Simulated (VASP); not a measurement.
Input of a VASP 6.6.1 run:

The input INCAR:

```
SYSTEM = V2N3
  ALGO = Normal
  EDIFF = 1E-7
  ENCUT = 520
  GGA = PS
  ISIF = 2
  ISMEAR = 0
  LASPH = .True.
  LCHARG = .False.
  LREAL = .False.
  LWAVE = .False.
  NBANDS = 28
  NELM = 60
  PREC = Accurate
  SIGMA = 0.15
```

The input KPOINTS:

```
k-points
0
Gamma
  18 18 8
  0 0 0
```

POSCAR

```
V2N3
1.0
    2.6546965791      0.0000000000      0.0000000000
   -1.3273482895      2.2990346768      0.0000000000
    0.0000000000      0.0000000000      6.1963538749
V N
2 3
Direct
    0.6666666667      0.3333333333      0.3021155180
    0.3333333333      0.6666666667      0.6978844820
    0.0000000000      0.0000000000      0.5000000000
    0.0000000000      0.0000000000      0.1074399115
    0.0000000000      0.0000000000      0.8925600885
```

Potentials or basis: VASP PAW PBE potentials, release 64 (V_sv, N).

Command:

```bash
$ cat potpaw_PBE.64/V_sv/POTCAR potpaw_PBE.64/N/POTCAR > POTCAR
$ mpirun -np 1 vasp_std > vasp.out
```

Problem. Estimate the pressure.

Solution. 34.1 GPa.

Problem. Predict the band gap on the k mesh.

Solution. Zero (an odd number of electrons rules out a gap without spin polarisation).

Problem. Predict the largest force.

Solution. 0.600 eV/Å.

Forces on the atoms (eV/Å):
```
V    0.000  0.000 -0.240
V    0.000  0.000  0.240
N    0.000  0.000  0.000
N    0.000  0.000 -0.600
N    0.000  0.000  0.600
```

Caveat: the cell differs from its parent crystal (strain -0.0450 x Voigt [1, 1, 0, 0, 0, 0]); the cell stands under pressure; the PAW data sets were made with another functional, which shifts forces and pressure a little; the run has no spin polarisation.

The PBEsol single point behind this (5 atoms in its input) took 3.5 min of wall time on one MPI rank of Intel Xeon Platinum 8559C (Emerald Rapids). The host was shared with other jobs.
